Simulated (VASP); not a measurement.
MgSe, 2 atoms in the cell. The structure is cubic, space group F-43m (No. 216). The conventional cell has a = 6.174 Å, b = 6.174 Å, c = 6.174 Å, α = 90.00°, β = 90.00°, γ = 90.00°. Within 3.5 Å of Mg (site symmetry -43m) lie 4 Se at 2.67 Å. Within 3.5 Å of Se (site symmetry -43m) lie 4 Mg at 2.67 Å.  This cell differs from its parent crystal: Ca replaced by Mg, lengths x 0.929, strained.

```yaml
Program: VASP 6.6.1
Task: single point
Functional: PBE
Potentials_or_basis: VASP PAW PBE potentials, release 64 (Mg, Se)
Cutoff: 600 eV
k_mesh: 6 × 6 × 6
Occupations: gaussian, width 0.1 eV
Spin: no spin polarisation
Dipole_correction: no
Further_INCAR_settings: ALGO = Normal; EDIFF = 1e-06; NBANDS = 11
```

Potentials or basis: VASP PAW PBE potentials, release 64 (Mg, Se).

The run is started by

```sh
$ cat potpaw_PBE.64/Mg/POTCAR potpaw_PBE.64/Se/POTCAR > POTCAR
$ mpirun -np 1 vasp_std > vasp.out
```

Hardware: 1 thread of Intel(R) Xeon(R) 6975P-C (Granite Rapids), on a shared host.

Problem. How long does it take, and how much memory?

Solution. Wall time 6.9 s on 1 thread of Intel(R) Xeon(R) 6975P-C (Granite Rapids), with other jobs on the host, peak memory 0.2 GiB. Counts: scf iterations 13, k points 16.
